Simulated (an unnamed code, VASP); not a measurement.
SnSe2: VASP beside the unnamed code

The input INCAR:

```
SYSTEM = SnSe2
ALGO     = Normal         ! electronic algorithm
DIPOL    = 0.5 0.5 0.295
EDIFF    = 1E-6           ! SCF threshold, eV
ENCUT    = 520            ! plane-wave cutoff, eV
GGA      = PE             ! functional
IDIPOL   = 3            
ISIF     = 2              ! what is computed and relaxed
ISMEAR   = -1             ! smearing method
LASPH    = .True.         ! aspherical terms in the spheres
LCHARG   = .True.         ! write CHGCAR
LDIPOL   = .True.       
LELF     = .True.         ! ELF
LREAL    = .False.        ! projectors in reciprocal space
LVACPOTAV= .True.       
LVHAR    = .True.       
LWAVE    = .False.        ! write WAVECAR
NBANDS   = 20             ! bands
NELM     = 60             ! most SCF steps
PREC     = Accurate       ! precision mode
SIGMA    = 0.02           ! smearing width, eV
```

File KPOINTS:

```
k-points
0
Gamma
  12 12 1
  0 0 0
```

Contents of POSCAR:

```
SnSe2
1.0
    3.7599058593      0.0000000000      0.0000000000
   -1.8799529297      3.2561739900      0.0000000000
    0.0000000000      0.0000000000     30.5319178408
Sn Se
1 2
Direct
    0.3333333333      0.6666666667      0.2947734907
    0.6666666667      0.3333333333      0.3505996311
    0.6666666667      0.3333333333      0.2389473503
```

Input for the unnamed code:

```yaml
crystal:
  lattice:
    - [3.7599058593, 0.0, 0.0]
    - [-1.8799529297, 3.25617399, 0.0]
    - [0.0, 0.0, 30.5319178408]
  atoms:
    - { symbol: Sn, position: [0.3333333333, 0.6666666667, 0.2947734907] }
    - { symbol: Se, position: [0.6666666667, 0.3333333333, 0.3505996311] }
    - { symbol: Se, position: [0.6666666667, 0.3333333333, 0.2389473503] }
  periodic: [true, true, false]
kpoints:
  mp_grid: { grid: [12, 12, 1] }
  band_path:
    path:
      - [0.0, 0.0, 0.0]
      - [0.5, 0.0, 0.0]
      - [0.3333333333, 0.3333333333, 0.0]
      - [0.0, 0.5, 0.0]
    npoints: 1
hamiltonian:
  xc: pbe
scf:
  occupations: { method: fermi_dirac, width: 0.02 }
  n_extra_bands: 4
output:
  forces: true
  stress: true
  eigenvalues: true
```

Alike in both runs: task single point; functional PBE; k mesh 12 × 12 × 1; occupations fermi-dirac, width 0.02 eV; no spin polarisation.

```csv
,VASP,unnamed code
version,VASP 6.6.1,unnamed code
potentials or method,"VASP PAW PBE potentials, release 64 (Sn_d, Se)","plane waves, PAW"
plane-wave cutoff (eV),520,420
valence electrons in the cell,26,46
```

|  | VASP | unnamed code | unnamed code less VASP |
| --- | --- | --- | --- |
| rms of the force components (eV/Å) | 0.145 | 0.138 | -0.0074 |

Atom by atom the forces differ by 0.007 eV/Å (rms over components). VASP's potentials hold 26 valence electrons a cell and the unnamed code's 46, so a difference there can come from the potentials and not from the codes.

Run times:

|  | VASP | unnamed code |
| --- | --- | --- |
| wall time | not given | 9.1 s |
| run on | 1 core | 2 threads |
| processor | Intel Xeon Platinum 8259CL (Skylake/Cascade Lake) | Arm Neoverse V2 |
| launch command | `mpirun -np 1 vasp_std > vasp.out` | `dft run input.yaml --threads 2 --pin off --max-ram 2764MiB --backend cpu --events-out ev --progress --plain --runs-dir out` |

Each time is that of a single run on a shared host, so it is rough. A time includes anything else that the run computed. The unnamed code was a development build.
